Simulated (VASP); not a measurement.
# ZrB2 (P-1) in VASP: notebook, part 2 of 2

VASP 6.6.1. The steps go on from the part before.

### 3 Electric field gradients, LDA (equal xy, yz and zx shear strains of +1 %)

INCAR reads:

```
SYSTEM = ZrB2
PREC = Accurate
ENCUT = 520
EDIFF = 1E-8
ISMEAR = -1
SIGMA = 0.03
LREAL = .FALSE.
LASPH = .TRUE.
NELM = 80
ALGO = Normal
ISIF = 2
LWAVE = .FALSE.
LCHARG = .FALSE.
LEFG = .TRUE.
NBANDS = 16
```

KPOINTS reads:

```
Automatic mesh
0
G
  13 13 10
  0 0 0
```

POSCAR reads:

```
ZrB2
1.0
    3.1649998255      0.0158249991      0.0158249991
   -1.5687950615      2.7330577523      0.0057923517
    0.0176000000      0.0176000000      3.5200000000
Zr B
1 2
Direct
    0.0000000000      0.0000000000      0.0000000000
    0.3333333333      0.6666666667      0.5000000000
    0.6666666667      0.3333333333      0.5000000000
```

Potentials or basis: VASP PAW LDA potentials, release 64 (Zr_sv, B).

Launch:

```bash
cat potpaw_LDA.64/Zr_sv/POTCAR potpaw_LDA.64/B/POTCAR > POTCAR
mpirun -np 1 vasp_std > vasp.out
```

OUTCAR:

```text
SYSTEM = ZrB2
   PREC = Accurate
   ENCUT = 520
   EDIFF = 1E-8
   ISMEAR = -1
   LREAL = .FALSE.
   LASPH = .TRUE.
   NELM = 80
   ISIF = 2

 ion  position               nearest neighbor table
   1  0.000  0.000  0.000-   2 2.52   3 2.52   3 2.53   2 2.53   3 2.53   2 2.53   2 2.54   3 2.54
                             3 2.55   2 2.55   3 2.56   2 2.56
   2  0.333  0.667  0.500-   3 1.82   3 1.83   3 1.84   1 2.52   1 2.53   1 2.53   1 2.54   1 2.55
                             1 2.56
   3  0.667  0.333  0.500-   2 1.82   2 1.83   2 1.84   1 2.52   1 2.53   1 2.53   1 2.54   1 2.55
                             1 2.56

  LATTYP: Found a triclinic cell.
 ALAT       =     3.1650789495
 B/A-ratio  =     3.6200082127
 C/A-ratio  =     1.0043313550
 COS(alpha) =     0.0005867594
 COS(beta)  =     0.5064876926
 COS(gamma) =     0.8208512230

  Lattice vectors:

 A1 = (   3.1649998255,   0.0158249991,   0.0158249991)
 A2 = (   9.4499897740,  -5.4520655064,  -3.4999347052)
 A3 = (   1.5962047640,   2.7488827514,   0.0216173508)

Analysis of symmetry for initial positions (statically):
=====================================================================
 Subroutine PRICEL returns:
 Original cell was already a primitive cell.

 Routine SETGRP: Setting up the symmetry group for a
 triclinic supercell.

 Subroutine GETGRP returns: Found  2 space group operations
 (whereof  2 operations were pure point group operations)
 out of a pool of  2 trial point group operations.

The static configuration has the point symmetry S_2 .

Analysis of symmetry for dynamics (positions and initial velocities):
=====================================================================
 Subroutine PRICEL returns:
 Original cell was already a primitive cell.

 Routine SETGRP: Setting up the symmetry group for a
 triclinic supercell.

 Subroutine GETGRP returns: Found  2 space group operations
 (whereof  2 operations were pure point group operations)
 out of a pool of  2 trial point group operations.

The dynamic configuration has the point symmetry S_2 .

 Subroutine INISYM returns: Found  2 space group operations
 (whereof  2 operations are pure point group operations),
 and found     1 'primitive' translations

----------------------------------------------------------------------------------------

                                     Primitive cell

  volume of cell :      30.5343

  direct lattice vectors                    reciprocal lattice vectors
     3.164999825  0.015824999  0.015824999     0.315063910  0.180854235 -0.002479591
    -1.568795061  2.733057752  0.005792352    -0.001815186  0.364852465 -0.001815186
     0.017600000  0.017600000  3.520000000    -0.001413458 -0.001413458  0.284105044

  length of vectors
     3.165078950  3.151310231  3.520087999     0.363290064  0.364861496  0.284112076

  position of ions in fractional coordinates (direct lattice)
     0.000000000  0.000000000  0.000000000
     0.333333333  0.666666667  0.500000000
     0.666666667  0.333333333  0.500000000

  ion indices of the primitive-cell ions
[... 88 lines left out ...]
   NUPDOWN=      -1.0000    fix difference up-down
   EMIN   =  10.00;   EMAX   =-10.00  energy-range for DOS
   EFERMI =   0.00;   METHOD = LEGACY
   ISMEAR =    -1;   SIGMA  =   0.03  broadening in eV -4-tet -1-fermi 0-gaus
   EFERMI_NEDOS =   21; number of points for ismear=-14 and -15
   IALGO  =     38    algorithm
   IMIX   =      4    mixing-type and parameters
     AMIX     =   0.40;   BMIX     =  1.00
     AMIX_MAG =   1.60;   BMIX_MAG =  1.00
  volume/ion in A,a.u.               =      10.18        68.69
  Fermi-wavevector in a.u.,A,eV,Ry     =   1.372681  2.593991 25.636817  1.884253
  Thomas-Fermi vector in A             =   2.498266
   LORBIT       =      0    0 simple, 1 ext, 2 COOP (PROOUT), +10 PAW based schemes
   GGA     = CA    functional components
   LHFCALC =     F    Hartree Fock is set to
   AEXX    =    0.0000 exact exchange contribution
   IVDW    =     0    specifies the selected vdW correction
   LEPSILON=     F    determine dielectric tensor
   LRPA    =     F    only Hartree local field effects (RPA)
 non-spin polarized calculation
  energy-cutoff  :      520.00
  volume of cell :       30.53
 maximum number of plane-waves:       841
   NGX = 11   NGY = 11   NGZ = 13

 number of electron      18.0000000 magnetization

 Free energy of the ion-electron system (eV)
  ---------------------------------------------------
  ext. energy  EPLUGINS =         0.00000000
  ---------------------------------------------------
  free energy    TOTEN  =       -27.45801071 eV

  energy without entropy =      -27.45688137  energy(sigma->0) =      -27.45744604

 E-fermi :  10.6398     XC(G=0): -12.6188

 val. band max:       10.6382087729   @ k =   0.3077   0.1538   0.0000
 cond. band min:      10.6451339597   @ k =  -0.3077   0.4615   0.0000
 fundamental gap:      0.0069251868
 Fermi energy:        10.6397592558

 k-point     1 :       0.0000    0.0000    0.0000
  band No.  band energies     occupation
      1     -37.7818      2.00000
      2     -16.1282      2.00000
      3     -15.5673      2.00000
      4     -15.5476      2.00000
      5      -2.0514      2.00000
      6       7.8300      2.00000
[... 433 lines left out ...]
      3     -15.9930      2.00000
      4     -15.7975      2.00000
      5      -0.0626      2.00000
      6       4.6213      2.00000
[... 8 lines left out ...]
     15      17.9132      0.00000
     16      19.8855      0.00000

 [... further k-points ...]

------------------------ aborting loop because EDIFF is reached ----------------------------------------

  FORCE on cell =-STRESS in cart. coord.  units (eV):
  Direction    XX          YY          ZZ          XY          YZ          ZX
  --------------------------------------------------------------------------------------
  -------------------------------------------------------------------------------------
  Total       -1.3623159     -1.3609298     -1.1188199     -0.4811303     -0.4767094     -0.4767353
  in kB      -71.4825743    -71.4098445    -58.7060097    -25.2455651    -25.0135923    -25.0149501
  external PRESSURE =     -67.1994762 kB  Pullay stress =       0.0000000 kB

 VOLUME and BASIS-vectors are now :
 -----------------------------------------------------------------------------
  energy-cutoff  :      520.00
  volume of cell :       30.53
      direct lattice vectors                 reciprocal lattice vectors
     3.164999825  0.015824999  0.015824999     0.315063910  0.180854235 -0.002479591
    -1.568795061  2.733057752  0.005792352    -0.001815186  0.364852465 -0.001815186
     0.017600000  0.017600000  3.520000000    -0.001413458 -0.001413458  0.284105044

 POSITION                                       TOTAL-FORCE (eV/Angst)
 -----------------------------------------------------------------------------------
      0.00000      0.00000      0.00000        -0.000000     -0.000000      0.000000
      0.01794      1.83611      1.76914         0.020651      0.001300     -0.000973
      1.59587      0.93037      1.77248        -0.020651     -0.001300      0.000973
 -----------------------------------------------------------------------------------
    total drift:                               -0.000000      0.000000     -0.000000

  FREE ENERGIE OF THE ION-ELECTRON SYSTEM (eV)
  ---------------------------------------------------
  free  energy   TOTEN  =       -27.4580107117 eV

  energy  without entropy=      -27.4568813653  energy(sigma->0) =      -27.45744604

 Electric field gradients (V/A^2)
---------------------------------------------------------------------
 ion       V_xx      V_yy      V_zz      V_xy      V_xz      V_yz
---------------------------------------------------------------------
   1     -22.300   -22.255    44.555     5.160    10.734    10.732
   2      -0.866    -0.861     1.727     0.502     0.373     0.372
   3      -0.866    -0.861     1.727     0.502     0.373     0.372
---------------------------------------------------------------------

 Electric field gradients after diagonalization (V/A^2)
 (convention: |V_zz| > |V_xx| > |V_yy|)
----------------------------------------------------------------------
 ion       V_xx      V_yy      V_zz     asymmetry (V_yy - V_xx)/ V_zz
----------------------------------------------------------------------
   1     -27.437   -20.651    48.088       0.141
   2      -1.365    -0.487     1.852       0.474
   3      -1.365    -0.487     1.852       0.474
----------------------------------------------------------------------

           NMR quadrupolar parameters

 Cq : quadrupolar parameter    Cq=e*Q*V_zz/h
 eta: asymmetry parameters     (V_yy - V_xx)/ V_zz
 Q  : nuclear electric quadrupole moment in mb (millibarn)
----------------------------------------------------------------------
 ion       Cq(MHz)       eta       Q (mb)
----------------------------------------------------------------------
   1       0.116       0.141       1.000
   2       0.004       0.474       1.000
   3       0.004       0.474       1.000
----------------------------------------------------------------------
```

OSZICAR:

```text
N       E                     dE             d eps       ncg     rms          rms(c)
DAV:   1     0.100799776770E+03    0.10080E+03   -0.96768E+03 27080   0.112E+03
DAV:   2    -0.261252865207E+02   -0.12693E+03   -0.12196E+03 35400   0.291E+02
DAV:   3    -0.301817377826E+02   -0.40565E+01   -0.40408E+01 41328   0.451E+01
DAV:   4    -0.302453533983E+02   -0.63616E-01   -0.63603E-01 33096   0.515E+00
DAV:   5    -0.302466814011E+02   -0.13280E-02   -0.13280E-02 40728   0.517E-01    0.219E+01
DAV:   6    -0.275134550433E+02    0.27332E+01   -0.61396E+00 35784   0.164E+01    0.876E+00
DAV:   7    -0.274630268075E+02    0.50428E-01   -0.61856E-01 37400   0.486E+00    0.336E+00
DAV:   8    -0.274630639652E+02   -0.37158E-04   -0.10630E-01 33120   0.261E+00    0.389E-01
DAV:   9    -0.274583585811E+02    0.47054E-02   -0.22452E-02 33944   0.113E+00    0.187E-01
DAV:  10    -0.274580060735E+02    0.35251E-03   -0.17436E-03 32000   0.378E-01    0.425E-02
DAV:  11    -0.274580120842E+02   -0.60107E-05   -0.59313E-05 35896   0.722E-02    0.108E-02
DAV:  12    -0.274580109502E+02    0.11340E-05   -0.30539E-06 34792   0.151E-02    0.645E-03
DAV:  13    -0.274580107095E+02    0.24067E-06   -0.51939E-07 40440   0.636E-03    0.116E-03
DAV:  14    -0.274580107117E+02   -0.22139E-08   -0.26944E-08 30904   0.140E-03
   1 F= -.27458011E+02 E0= -.27457446E+02  d E =-.112935E-02
```

It took 1.9 min on 1 thread of Intel Xeon 6975P-C (Granite Rapids), shared host; peak memory 0.47 GiB.

Results:

| Item | Value |
| --- | --- |
| Free energy | -27.4580 eV |
| Pressure | -6.7 GPa |
| Largest force | 0.021 eV/Å |
| Band gap on the k mesh | zero (bands 9 and 10 overlap by 0.89 eV) |
| Largest electric field gradient by atom | Zr +48.1; B +1.9 V/Å² |

Forces on the atoms (eV/Å):
```
Zr   0.000  0.000  0.000
B    0.021  0.001 -0.001
B   -0.021 -0.001  0.001
```

Levels at points of the mesh, in eV from the Fermi level:
| k point | band 5 | band 6 | band 7 | band 8 | band 9 | band 10 | band 11 | band 12 | band 13 | band 14 |
| --- | --- | --- | --- | --- | --- | --- | --- | --- | --- | --- |
| (0.00, 0.00, 0.00) | -12.69 | -2.81 | -2.72 | -2.68 | -2.37 | 3.26 | 3.31 | 4.06 | 4.15 | 4.85 |
| (0.00, 0.00, 0.50) | -10.59 | -7.03 | -1.09 | -1.04 | 0.15 | 0.23 | 0.58 | 0.75 | 1.75 | 4.93 |

Electric field gradients, principal values (V/Å²):
```csv
atom,least,middle,greatest (by size)
1 Zr,-20.651,-27.437,48.088
2 B,-0.487,-1.365,1.852
3 B,-0.487,-1.365,1.852
```

Caveat: the cell differs from its parent crystal (equal xy, yz and zx shear strains of +1 %); the cell stands under tension; without QUAD_EFG the Cq values of the log hold for a quadrupole moment of 1 mb, not for the nuclei.
